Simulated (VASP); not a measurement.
Input of a VASP 6.6.1 run:

File INCAR:

```
PREC = Accurate
ENCUT = 400
EDIFF = 1E-6
ISMEAR = -1
SIGMA = 0.05
LREAL = False
LASPH = True
NELM = 120
ALGO = Normal
ISIF = 2
LWAVE = False
LCHARG = True
LDIPOL = True
IDIPOL = 3
DIPOL = 0.5 0.5 0.500
GGA = PE
IVDW = 13
LELF = True
LVHAR = True
LVACPOTAV = True
NBANDS = 59
GGA_COMPAT = False
NELMDL = -8
```

File KPOINTS:

```
regular mesh
0
Gamma
  6 6 1
```

POSCAR

```
Bi2Se3
1.0
    4.1429994340      0.0000000000      0.0000000000
   -2.0714997170      3.5879427577      0.0000000000
    0.0000000000      0.0000000000     33.1586911643
Bi Se
4 6
Direct
    0.3333333333      0.6666666667      0.2995285735
    0.3333333333      0.6666666667      0.4708677364
    1.0000000000      1.0000000000      0.5873967908
    1.0000000000      1.0000000000      0.7587359537
    0.0000000000      0.0000000000      0.2412640463
    1.0000000000      1.0000000000      0.4240891511
    0.6666666667      0.3333333333      0.3463071588
    0.6666666667      0.3333333333      0.5291322636
    0.6666666667      0.3333333333      0.7119573684
    0.3333333333      0.6666666667      0.6341753761
```

Potentials or basis: VASP PAW PBE potentials, release 64 (Bi_d, Se).

Run with:

```console
$ cat potpaw_PBE.64/Bi_d/POTCAR potpaw_PBE.64/Se/POTCAR > POTCAR
$ mpirun -np 1 vasp_std > vasp.out
```

Predict the dispersion energy per atom.

-0.385 eV.

Predict the largest force.

1.762 eV/Å.

Predict the band gap on the k mesh.

zero (bands 48 and 49 overlap by 0.25 eV).

Forces on the atoms (eV/Å):
```
Bi   0.000  0.000 -1.762
Bi   0.000  0.000  0.013
Bi   0.000  0.000 -0.511
Bi   0.000  0.000 -0.578
Se   0.000  0.000  1.078
Se   0.000  0.000 -0.184
Se   0.000  0.000  0.764
Se   0.000  0.000  0.327
Se   0.000  0.000  0.476
Se   0.000  0.000  0.377
```

Caveat: spin-orbit coupling is left out, which moves the levels of the heavy elements.

Timing: the PBE+D4 single point behind this (10 atoms in its input) needed 8 min of wall time on one MPI rank of Intel Xeon 8481C. The host was shared with other jobs.
